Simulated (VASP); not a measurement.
A run of VASP 6.6.1 is set up as follows.

File INCAR:

```
PREC = Accurate ; ENCUT = 520
EDIFF = 1E-6 ; ISMEAR = 0
SIGMA = 0.15 ; LREAL = False
LASPH = True ; NELM = 80
ALGO = Normal ; ISIF = 2
LWAVE = False ; LCHARG = True
GGA = PE ; LELF = True
LVHAR = True ; NBANDS = 16
```

The input KPOINTS:

```
regular mesh
0
Gamma
  16 16 16
```

Contents of POSCAR:

```
CoSi2
1.0
    0.0000000000      2.8139360127      2.7469375362
    2.8139360127      0.0000000000      2.7469375362
    2.8139360127      2.8139360127      0.0000000000
Co Si
1 2
Direct
    0.0000000000      0.0000000000      0.0000000000
    0.2500000000      0.2500000000      0.2500000000
    0.7500000000      0.7500000000      0.7500000000
```

Potentials or basis: VASP PAW PBE potentials, release 64 (Co, Si).

Run with:

```console
$ cat potpaw_PBE.64/Co/POTCAR potpaw_PBE.64/Si/POTCAR > POTCAR
$ mpirun -np 1 vasp_std > vasp.out
```

(1) Predict the band gap on the k mesh.

(2) What does it give for the pressure?

Results:

(1) zero (an odd number of electrons rules out a gap without spin polarisation).

(2) -16.1 GPa.

Caveat: the cell differs from its parent crystal (strain +0.050 along x and y, +0.025 along z); the cell stands under tension; the run has no spin polarisation.

Timing: the PBE single point behind this (3 atoms in its input) took 7.5 min (wall time) on one MPI rank of Intel Xeon 8259CL. The host was shared with other jobs.
